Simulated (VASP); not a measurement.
Here is a VASP 6.6.1 calculation.

The input INCAR:

```
  ALGO = Normal
  EDIFF = 1E-6
  ENCUT = 600
  GGA = PE
  GGA_COMPAT = False
  ISIF = 2
  ISMEAR = 0
  ISPIN = 2
  LASPH = True
  LCHARG = False
  LDAU = True
  LDAUJ = 0 0
  LDAUL = 2 -1
  LDAUPRINT = 1
  LDAUTYPE = 2
  LDAUU = 3.25 0
  LMAXMIX = 4
  LORBIT = 11
  LREAL = False
  LWAVE = False
  MAGMOM = -0.94 -0.94 0 0 0 0
  NBANDS = 38
  NELM = 200
  PREC = Accurate
  SIGMA = 0.02
```

KPOINTS

```
k-points
0
Gamma
  6 6 10
```

File POSCAR:

```
VO2
1.0
    4.4553740336      0.0000000000      0.0000000000
    0.0000000000      4.4553740336      0.0000000000
    0.0000000000      0.0000000000      3.0120730273
V O
2 4
Direct
    0.0000000000      0.0000000000      0.0000000000
    0.5000000000      0.5000000000      0.5000000000
    0.2989439201      0.2989439201      0.0000000000
    0.7010560799      0.7010560799      0.0000000000
    0.7989439201      0.2010560799      0.5000000000
    0.2010560799      0.7989439201      0.5000000000
```

Potentials or basis: VASP PAW PBE potentials, release 64 (V_sv, O).

Launch:

```bash
$ cat potpaw_PBE.64/V_sv/POTCAR potpaw_PBE.64/O/POTCAR > POTCAR
$ mpirun -np 1 vasp_std > vasp.out
```

What does it give for the pressure?

7.5 GPa.

Predict the site moments.

V -1.06; O +0.05 μB.

Predict the band gap on the k mesh.

1.04 eV (least direct gap 1.29 eV).

Predict the net moment.

-2.00 μB per cell.

Stress tensor (GPa, compression positive):
```
7.61 0.00 0.00
0.00 7.61 0.00
0.00 0.00 7.33
```

Caveat: the cell stands under pressure. The state reached can hang on the start; a lower one may exist.

Timing: a run of the PBE+U single point behind this (6 atoms in its input) took 6.6 min of wall time on one MPI rank of Intel Xeon Platinum 8259CL (Skylake/Cascade Lake). The host was shared, so the time is rough.
